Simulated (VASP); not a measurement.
AlPCl2: single point with PBE+D3(BJ)

The system is AlPCl2, a slab with vacuum.

```xyz
4
Lattice="3.8770 0.0000 0.0000 -1.9385 3.3576 0.0000 0.0000 0.0000 33.9600" Properties=species:S:1:pos:R:3 pbc="T T T"
Al    0.0000    2.2384   16.4187
P     1.9385    1.1192   15.6379
Cl    0.0000    2.2384   18.5525
Cl    1.9385    1.1192   13.5305
```

| Quantity | Value |
| --- | --- |
| Program | VASP 6.6.1 |
| Task | single point |
| Functional | PBE |
| Dispersion | D3(BJ) |
| Potentials or basis | VASP PAW PBE potentials, release 64 (Al, P, Cl) |
| Cutoff | 400 eV |
| k mesh | 9 × 9 × 1 |
| Occupations | gaussian, width 0.02 eV |
| Spin | no spin polarisation |
| Dipole correction | yes |
| Further INCAR settings | ALGO = Normal; EDIFF = 1e-06; NBANDS = 19; NELMDL = -8 |

The largest force is 0.679 eV/Å, the band gap on the k mesh is 1.81 eV and the dispersion energy per atom is -0.172 eV.

Forces on the atoms (eV/Å):
```
Al   0.000  0.000  0.556
P    0.000  0.000 -0.624
Cl   0.000  0.000 -0.610
Cl   0.000  0.000  0.679
```

Levels at points of the mesh, in eV from the valence-band top:
| k point | band 8 | band 9 | band 10 | band 11 | band 12 | band 13 | band 14 | band 15 |
| --- | --- | --- | --- | --- | --- | --- | --- | --- |
| (0.00, 0.00, 0.00) | -0.98 | -0.98 | 0.00 | 0.00 | 1.81 | 3.39 | 5.02 | 5.02 |

Wall time 3.8 min on 1 thread of Intel(R) Xeon(R) Processor (Emerald Rapids), on a shared host, peak memory 0.45 GiB.
